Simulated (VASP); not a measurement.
# CrTeS in VASP: a series of runs

CrTeS is run at these levels: PBE; tasks: single point.

Program: VASP 6.6.1. These are calculated values, not measurements. Logs are shortened: lines on timing, memory, paths and dates and some standing lists are left out, and cuts for length are marked.

## (1) The cell of the first run

The cell holds a slab with vacuum, 3 atoms: a = 3.272 Å, b = 3.272 Å, c = 30.550 Å, α = 90.00°, β = 90.00°, γ = 120.00°.

## (2) Single point, PBE

File INCAR:

```
PREC = Accurate
ENCUT = 400
EDIFF = 1E-6
ISMEAR = 0
SIGMA = 0.001
LREAL = F
LASPH = T
NELM = 120
ALGO = Normal
ISIF = 2
LWAVE = F
LCHARG = T
LDIPOL = T
IDIPOL = 3
DIPOL = 0.5 0.5 0.295
GGA = PE
LELF = T
LVHAR = T
LVACPOTAV = T
NBANDS = 19
GGA_COMPAT = F
NELMDL = -8
```

File KPOINTS:

```
Automatic mesh
0
Gamma
  6 6 1
```

File POSCAR:

```
CrTeS
1.0
    3.2722999743      0.0000000000      0.0000000000
   -1.6361499871      2.8338949066      0.0000000000
    0.0000000000      0.0000000000     30.5502276784
Cr S Te
1 1 1
Direct
    0.3333333333      0.6666666667      0.2994642505
    0.6666666667      0.3333333333      0.3435830365
    0.6666666667      0.3333333333      0.2407431804
```

Potentials or basis: VASP PAW PBE potentials, release 64 (Cr_pv, S, Te).

Started as:

```sh
$ cat potpaw_PBE.64/Cr_pv/POTCAR potpaw_PBE.64/S/POTCAR potpaw_PBE.64/Te/POTCAR > POTCAR
$ mpirun -np 1 vasp_std > vasp.out
```

OUTCAR:

```text
PREC = Accurate
   ENCUT = 400
   EDIFF = 1E-6
   ISMEAR = 0
   LREAL = F
   LASPH = T
   NELM = 120
   ISIF = 2
   GGA = PE
   NELMDL = -8

 ion  position               nearest neighbor table
   1  0.333  0.667  0.299-   2 2.32   2 2.32   2 2.32   3 2.61   3 2.61   3 2.61
   2  0.667  0.333  0.344-   1 2.32   1 2.32   1 2.32   3 3.14
   3  0.667  0.333  0.241-   1 2.61   1 2.61   1 2.61   2 3.14

  LATTYP: Found a hexagonal cell.
 ALAT       =     3.2722999743
 C/A-ratio  =     9.3360107320

  Lattice vectors:

 A1 = (   3.2722999743,   0.0000000000,   0.0000000000)
 A2 = (  -1.6361499871,   2.8338949066,   0.0000000000)
 A3 = (   0.0000000000,   0.0000000000,  30.5502276784)

Analysis of symmetry for initial positions (statically):
=====================================================================
 Subroutine PRICEL returns:
 Original cell was already a primitive cell.

 Routine SETGRP: Setting up the symmetry group for a
 hexagonal supercell.

 Subroutine GETGRP returns: Found  6 space group operations
 (whereof  6 operations were pure point group operations)
 out of a pool of 24 trial point group operations.

The static configuration has the point symmetry C_3v.

Analysis of symmetry for dynamics (positions and initial velocities):
=====================================================================
 Subroutine PRICEL returns:
 Original cell was already a primitive cell.

 Routine SETGRP: Setting up the symmetry group for a
 hexagonal supercell.

 Subroutine GETGRP returns: Found  6 space group operations
 (whereof  6 operations were pure point group operations)
 out of a pool of 24 trial point group operations.

The dynamic configuration has the point symmetry C_3v.

 Subroutine INISYM returns: Found  6 space group operations
 (whereof  6 operations are pure point group operations),
 and found     1 'primitive' translations

----------------------------------------------------------------------------------------

                                     Primitive cell

  volume of cell :     283.3031

  direct lattice vectors                    reciprocal lattice vectors
     3.272299974  0.000000000  0.000000000     0.305595455  0.176435618  0.000000000
    -1.636149987  2.833894907  0.000000000     0.000000000  0.352871237  0.000000000
     0.000000000  0.000000000 30.550227678     0.000000000  0.000000000  0.032732980

  length of vectors
     3.272299974  3.272299974 30.550227678     0.352871237  0.352871237  0.032732980

  position of ions in fractional coordinates (direct lattice)
     0.333333333  0.666666667  0.299464251
     0.666666667  0.333333333  0.343583037
     0.666666667  0.333333333  0.240743180

  ion indices of the primitive-cell ions
   primitive index   ion index
                 1           1
                 2           2
                 3           3

----------------------------------------------------------------------------------------

 KPOINTS: Automatic mesh

Automatic generation of k-mesh.
 Grid dimensions read from file:
 generate k-points for:    6    6    1

 Generating k-lattice:

  Cartesian coordinates                     Fractional coordinates (reciprocal lattice)
     0.050932576  0.029405936  0.000000000     0.166666667  0.000000000  0.000000000
     0.000000000  0.058811873  0.000000000     0.000000000  0.166666667  0.000000000
     0.000000000  0.000000000  0.032732980     0.000000000  0.000000000  1.000000000

  Length of vectors
     0.058811873  0.058811873  0.032732980

  Shift w.r.t. Gamma in fractional coordinates (k-lattice)
     0.000000000  0.000000000  0.000000000

 Subroutine IBZKPT returns following result:
 ===========================================

 Found      7 irreducible k-points:

 Following reciprocal coordinates:
            Coordinates               Weight
  0.000000  0.000000  0.000000      1.000000
  0.166667 -0.000000  0.000000      6.000000
  0.333333 -0.000000  0.000000      6.000000
  0.500000 -0.000000  0.000000      3.000000
  0.166667  0.166667  0.000000      6.000000
  0.333333  0.166667  0.000000     12.000000
  0.333333  0.333333  0.000000      2.000000
   k-points           NKPTS =      7   k-points in BZ     NKDIM =      7   number of bands    NBANDS=     19
   number of dos      NEDOS =    301   number of ions     NIONS =      3
   total plane-waves  NPLWV = 115200
   dimension x,y,z NGX =    24 NGY =   24 NGZ =  200
   dimension x,y,z NGXF=    48 NGYF=   48 NGZF=  400
   ions per type =               1   1   1
   NGX,Y,Z   is equivalent  to a cutoff of  12.19, 12.19, 10.88 a.u.
   NGXF,Y,Z  is equivalent  to a cutoff of  24.39, 24.39, 21.77 a.u.
 SYSTEM =  unknown system
   PREC   = accura    normal or accurate (medium, high low for compatibility)
   ISTART =      0    job   : 0-new  1-cont  2-samecut
   ICHARG =      2    charge: 1-file 2-atom 10-const
   ISPIN  =      1    spin polarized calculation?
   LNONCOLLINEAR =      F non collinear calculations
   LSORBIT =      F    spin-orbit coupling
   LASPH  =      T    aspherical Exc in radial PAW
   ENCUT  =  400.0 eV  29.40 Ry    5.42 a.u.   5.34  5.34 49.82*2*pi/ulx,y,z
   NELM   =    120;   NELMIN=  2; NELMDL= -8     # of ELM steps
   EDIFF  = 0.1E-05   stopping-criterion for ELM
   LREAL  =      F    real-space projection
   EDIFFG = 0.1E-04   stopping-criterion for IOM
   NSW    =      0    number of steps for IOM
   IBRION =     -1    ionic relax: 0-MD 1-quasi-New 2-CG
   NFREE  =      0    steps in history (QN), initial steepest desc. (CG)
   ISIF   =      2    stress and relaxation
   ISYM   =      2    0-nonsym 1-usesym 2-fastsym
   POTIM  = 0.5000    time-step for ionic-motion
   TEBEG  =    0.0;   TEEND  =   0.0 temperature during run
   PSTRESS=    0.0 pullay stress
   NELECT =      24.0000    total number of electrons
   NUPDOWN=      -1.0000    fix difference up-down
   EMIN   =  10.00;   EMAX   =-10.00  energy-range for DOS
   EFERMI =   0.00;   METHOD = LEGACY
   ISMEAR =     0;   SIGMA  =   0.00  broadening in eV -4-tet -1-fermi 0-gaus
   EFERMI_NEDOS =   21; number of points for ismear=-14 and -15
   IALGO  =     38    algorithm
   IMIX   =      4    mixing-type and parameters
     AMIX     =   0.40;   BMIX     =  1.00
     AMIX_MAG =   1.60;   BMIX_MAG =  1.00
  volume/ion in A,a.u.               =      94.43       637.27
  Fermi-wavevector in a.u.,A,eV,Ry     =   0.718999  1.358711  7.033657  0.516959
  Thomas-Fermi vector in A             =   1.808081
   LORBIT       =      0    0 simple, 1 ext, 2 COOP (PROOUT), +10 PAW based schemes
   GGA     = PE    functional components
   LHFCALC =     F    Hartree Fock is set to
   AEXX    =    0.0000 exact exchange contribution
   IVDW    =     0    specifies the selected vdW correction
   LEPSILON=     F    determine dielectric tensor
   LRPA    =     F    only Hartree local field effects (RPA)
 non-spin polarized calculation
 Gauss-broadening in eV      SIGMA  =   0.00
  energy-cutoff  :      400.00
  volume of cell :      283.30
 maximum number of plane-waves:      5187
 NGX is ok and might be reduce to    24
   NGX = 11   NGY = 11   NGZ = 99

 number of electron      23.9999996 magnetization

 dipolmoment           0.000000      0.000000      0.079479 electrons x Angstroem

 Free energy of the ion-electron system (eV)
  ---------------------------------------------------
  ext. energy  EPLUGINS =         0.00000000
  ---------------------------------------------------
  free energy    TOTEN  =       -17.68273104 eV

  energy without entropy =      -17.68273104  energy(sigma->0) =      -17.68273104

 E-fermi :  -2.2446     XC(G=0):  -2.5937

 val. band max:       -2.3247351769   @ k =   0.0000   0.0000   0.0000
 cond. band min:      -2.1095350672   @ k =   0.3333   0.3333   0.0000
 fundamental gap:      0.2152001096
 Fermi energy:        -2.2445816718

 k-point     1 :       0.0000    0.0000    0.0000
  band No.  band energies     occupation
      1     -45.5955      2.00000
      2     -45.5442      2.00000
      3     -45.5442      2.00000
      4     -16.6492      2.00000
      5     -15.4397      2.00000
      6      -8.0695      2.00000
      7      -4.9027      2.00000
      8      -4.8072      2.00000
      9      -4.8072      2.00000
     10      -3.3478      2.00000
     11      -3.3478      2.00000
     12      -2.3247      2.00000
     13      -0.1711      0.00000
     14      -0.1711      0.00000
     15       1.1555      0.00000
     16       1.1555      0.00000
     17       1.1607      0.00000
     18       2.0504      0.00000
     19       2.7644      0.00000

 k-point     2 :       0.1667   -0.0000    0.0000
  band No.  band energies     occupation
      1     -45.5928      2.00000
      2     -45.5595      2.00000
      3     -45.5478      2.00000
      4     -16.2444      2.00000
      5     -15.1187      2.00000
      6      -7.6835      2.00000
      7      -5.6655      2.00000
      8      -4.7650      2.00000
      9      -4.6540      2.00000
     10      -3.9230      2.00000
     11      -3.5339      2.00000
     12      -2.5367      2.00000
     13      -0.9078      0.00000
     14      -0.6132      0.00000
     15      -0.3931      0.00000
     16       0.6225      0.00000
     17       1.6796      0.00000
     18       2.5697      0.00000
     19       3.2819      0.00000

 k-point     3 :       0.3333   -0.0000    0.0000
  band No.  band energies     occupation
      1     -45.5898      2.00000
      2     -45.5872      2.00000
      3     -45.5552      2.00000
      4     -15.3082      2.00000
      5     -14.1805      2.00000
      6      -7.4682      2.00000
      7      -6.7751      2.00000
      8      -6.3234      2.00000
      9      -4.9342      2.00000
     10      -4.2647      2.00000
     11      -3.4879      2.00000
     12      -3.1457      2.00000
     13      -1.7042      0.00000
     14      -1.3088      0.00000
     15      -0.4348      0.00000
     16       0.4404      0.00000
     17       2.9253      0.00000
     18       3.3259      0.00000
     19       4.0018      0.00000

 k-point     4 :       0.5000   -0.0000    0.0000
  band No.  band energies     occupation
      1     -45.6051      2.00000
      2     -45.5843      2.00000
      3     -45.5589      2.00000
      4     -14.7869      2.00000
      5     -13.2708      2.00000
      6      -8.9986      2.00000
      7      -7.4247      2.00000
      8      -6.1669      2.00000
      9      -5.1035      2.00000
     10      -4.2372      2.00000
     11      -3.3001      2.00000
     12      -3.1466      2.00000
     13      -1.7581      0.00000
     14      -1.6522      0.00000
     15      -0.1076      0.00000
     16       0.4106      0.00000
     17       1.5678      0.00000
     18       3.5923      0.00000
     19       4.6039      0.00000

 k-point     5 :       0.1667    0.1667    0.0000
  band No.  band energies     occupation
      1     -45.5886      2.00000
      2     -45.5794      2.00000
      3     -45.5561      2.00000
      4     -15.5631      2.00000
      5     -14.4841      2.00000
      6      -7.1209      2.00000
      7      -6.5002      2.00000
      8      -5.5466      2.00000
      9      -5.1351      2.00000
     10      -4.2632      2.00000
     11      -3.9884      2.00000
     12      -2.8576      2.00000
     13      -1.7017      0.00000
     14      -1.3338      0.00000
     15      -0.7672      0.00000
     16       0.1122      0.00000
     17       2.6707      0.00000
     18       3.6007      0.00000
     19       4.2213      0.00000

 k-point     6 :       0.3333    0.1667    0.0000
  band No.  band energies     occupation
      1     -45.5974      2.00000
      2     -45.5844      2.00000
      3     -45.5664      2.00000
      4     -14.8132      2.00000
      5     -13.3662      2.00000
      6      -8.2062      2.00000
      7      -7.0751      2.00000
      8      -6.1929      2.00000
      9      -5.4903      2.00000
     10      -5.0990      2.00000
     11      -4.0431      2.00000
     12      -2.9401      2.00000
     13      -1.8186      0.00000
     14      -1.5459      0.00000
     15      -0.6259      0.00000
     16       0.1130      0.00000
     17       2.2857      0.00000
     18       4.4312      0.00000
     19       4.9611      0.00000

 k-point     7 :       0.3333    0.3333    0.0000
  band No.  band energies     occupation
      1     -45.5903      2.00000
      2     -45.5830      2.00000
      3     -45.5828      2.00000
      4     -14.5758      2.00000
      5     -12.8097      2.00000
      6      -7.5903      2.00000
      7      -7.5168      2.00000
      8      -6.9438      2.00000
      9      -5.9698      2.00000
     10      -5.8998      2.00000
     11      -4.0655      2.00000
     12      -2.8427      2.00000
     13      -2.1095      0.00000
     14      -1.1694      0.00000
     15      -0.9257      0.00000
     16       0.4827      0.00000
     17       2.5516      0.00000
     18       2.6599      0.00000
     19       4.9309      0.00000

------------------------ aborting loop because EDIFF is reached ----------------------------------------

  FORCE on cell =-STRESS in cart. coord.  units (eV):
  Direction    XX          YY          ZZ          XY          YZ          ZX
  --------------------------------------------------------------------------------------
  -------------------------------------------------------------------------------------
  Total        0.1099334      0.1099334      0.6164105      0.0000000      0.0000000      0.0000000
  in kB        0.6217113      0.6217113      3.4860157      0.0000000      0.0000000      0.0000000
  external PRESSURE =       1.5764794 kB  Pullay stress =       0.0000000 kB

 VOLUME and BASIS-vectors are now :
 -----------------------------------------------------------------------------
  energy-cutoff  :      400.00
  volume of cell :      283.30
      direct lattice vectors                 reciprocal lattice vectors
     3.272299974  0.000000000  0.000000000     0.305595455  0.176435618  0.000000000
    -1.636149987  2.833894907  0.000000000     0.000000000  0.352871237  0.000000000
     0.000000000  0.000000000 30.550227678     0.000000000  0.000000000  0.032732980

 POSITION                                       TOTAL-FORCE (eV/Angst)
 -----------------------------------------------------------------------------------
     -0.00000      1.88926      9.14870         0.000000      0.000000      0.079210
      1.63615      0.94463     10.49654        -0.000000     -0.000000      0.191541
      1.63615      0.94463      7.35476        -0.000000     -0.000000     -0.270751
 -----------------------------------------------------------------------------------
    total drift:                                0.000001     -0.000000      0.001355

  FREE ENERGIE OF THE ION-ELECTRON SYSTEM (eV)
  ---------------------------------------------------
  free  energy   TOTEN  =       -17.6827310432 eV

  energy  without entropy=      -17.6827310432  energy(sigma->0) =      -17.68273104

 vacuum level on the upper side and lower side of the slab         3.397         1.846
```

Run time: 89 s. Hardware: 1 thread of Intel Xeon (Emerald Rapids), shared host; peak memory 0.33 GiB.

What came out:

```
Free energy            : -17.6827 eV
Largest force          : 0.271 eV/Å
Band gap on the k mesh : 0.22 eV (least direct gap 0.73 eV)
```

Forces in eV/Å, atoms in the order of the input:
```
Cr   0.000  0.000  0.079
S    0.000  0.000  0.192
Te   0.000  0.000 -0.271
```

Levels at points of the mesh, in eV from the valence-band top:
```tsv
k point	band 8	band 9	band 10	band 11	band 12	band 13	band 14	band 15	band 16	band 17
(0.00, 0.00, 0.00)	-2.48	-2.48	-1.02	-1.02	0.00	2.15	2.15	3.48	3.48	3.49
(0.50, 0.00, 0.00)	-3.84	-2.78	-1.91	-0.98	-0.82	0.57	0.67	2.22	2.74	3.89
```

Caveat: spin-orbit coupling is left out, which moves the levels of the heavy elements. Spin polarisation is off, so any magnetic state and its effect on volume and gap are missing.

## (3) Single point, PBE

File INCAR:

```
SYSTEM = CrTeS
ALGO = Normal
DIPOL = 0.5 0.5 0.295
EDIFF = 1E-6
ENCUT = 400
GGA = PE
GGA_COMPAT = .FALSE.
IDIPOL = 3
ISIF = 2
ISMEAR = 1
LASPH = .TRUE.
LCHARG = .FALSE.
LDIPOL = .TRUE.
LREAL = .FALSE.
LWAVE = .FALSE.
NBANDS = 19
NELM = 120
NELMDL = -8
PREC = Accurate
SIGMA = 0.2
```

File KPOINTS:

```
k-points
0
G
  6 6 1
  0 0 0
```

POSCAR is that of step 2.

Potentials or basis: VASP PAW PBE potentials, release 64 (Cr_pv, S, Te).

Started as:

```sh
$ cat potpaw_PBE.64/Cr_pv/POTCAR potpaw_PBE.64/S/POTCAR potpaw_PBE.64/Te/POTCAR > POTCAR
$ mpirun -np 1 vasp_std > vasp.out
```

It took 1.7 min on 1 thread of Intel Xeon 8481C, shared host; peak memory 0.32 GiB.

The run converged. Its results:

* Free energy: -17.6813 eV
* Largest force: 0.268 eV/Å
* Band gap on the k mesh: 0.22 eV (least direct gap 0.73 eV)

Forces on the atoms (eV/Å):
```
Cr   0.000  0.000  0.090
S    0.000  0.000  0.178
Te   0.000  0.000 -0.268
```

Levels at points of the mesh, in eV from the valence-band top:
| k point | band 10 | band 11 | band 12 | band 13 | band 14 | band 15 |
| --- | --- | --- | --- | --- | --- | --- |
| (0.00, 0.00, 0.00) | -1.02 | -1.02 | 0.00 | 2.15 | 2.15 | 3.48 |
| (0.50, 0.00, 0.00) | -1.91 | -0.97 | -0.82 | 0.57 | 0.67 | 2.22 |

Caveat: spin-orbit coupling is left out, which moves the levels of the heavy elements. Spin polarisation is off, so any magnetic state and its effect on volume and gap are missing.
